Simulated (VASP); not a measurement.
KI, 2 atoms in the cell. It takes space group Fm-3m (No. 225, cubic). The conventional cell has a = 6.076 Å, b = 6.076 Å, c = 6.076 Å, α = 90.00°, β = 90.00°, γ = 90.00°. K (site symmetry m-3m) has 6 I at 3.04 Å within 4.0 Å. I (site symmetry m-3m) has 6 K at 3.04 Å within 4.0 Å. 

```yaml
Program: VASP 6.6.1
Task: single point
Functional: PBEsol
Potentials_or_basis: VASP PAW PBE potentials, release 64 (K_sv, I)
Cutoff: 520 eV
k_mesh: 6 × 6 × 6
Occupations: gaussian, width 0.01 eV
Spin: no spin polarisation
Dipole_correction: no
Further_INCAR_settings: ALGO = Normal; EDIFF = 1e-07; NBANDS = 15
```

Potentials or basis: VASP PAW PBE potentials, release 64 (K_sv, I).

Command:

```console
$ cat potpaw_PBE.64/K_sv/POTCAR potpaw_PBE.64/I/POTCAR > POTCAR
$ mpirun -np 1 vasp_std > vasp.out
```

Hardware: 1 thread of AMD EPYC 7R13 Processor (Zen 3), with other jobs on the host.

Question: How long does it take, and how much memory?

Answer: Run time: 12 s on 1 thread of AMD EPYC 7R13 Processor (Zen 3), with other jobs on the host, peak memory 0.15 GiB. Counts: scf iterations 14, k points 16.
